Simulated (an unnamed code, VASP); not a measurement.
**AlP in VASP and in the unnamed code**

```
CELL_PARAMETERS angstrom
0.00000 2.71685 2.71685
2.71685 0.00000 2.71685
2.71685 2.71685 0.00000
ATOMIC_POSITIONS crystal
Al 0.00000 0.00000 0.00000
P 0.25000 0.25000 0.25000
```

Alike in both runs: task single point; functional LDA; k mesh 10 × 10 × 10; occupations gaussian, width 0.02 eV; no spin polarisation.

```csv
,VASP,unnamed code
version,VASP 6.6.1,unnamed code
potentials or method,"VASP PAW LDA potentials, release 64 (Al, P), cutoff 500 eV","scalar-relativistic, plane waves, PAW"
valence electrons in the cell,8,8
```

|  | VASP | unnamed code | unnamed code less VASP |
| --- | --- | --- | --- |
| gap on the k mesh at the Fermi level (eV) | 1.41 | 1.42 | +0.005 |
| least direct gap on the mesh (eV) | 3.24 | 3.23 | -0.016 |
| pressure (GPa) | 0.1 | 0.0 | -0.05 |

LDA's correlation is that of Perdew and Zunger in VASP and of Perdew and Wang (1992) in the unnamed code.

Run times:

- unnamed code: 1.4 s of wall time on 2 threads of an AMD EPYC 7R13 (Zen 3), started by `dft run input.yaml --threads 2 --pin off --max-ram 32768MiB --backend cpu --events-out ev --progress --plain --runs-dir out`.

Each time is that of a single run on a host shared with other jobs, which can slow it. A time includes anything else that the run computed. The unnamed code was a development build.
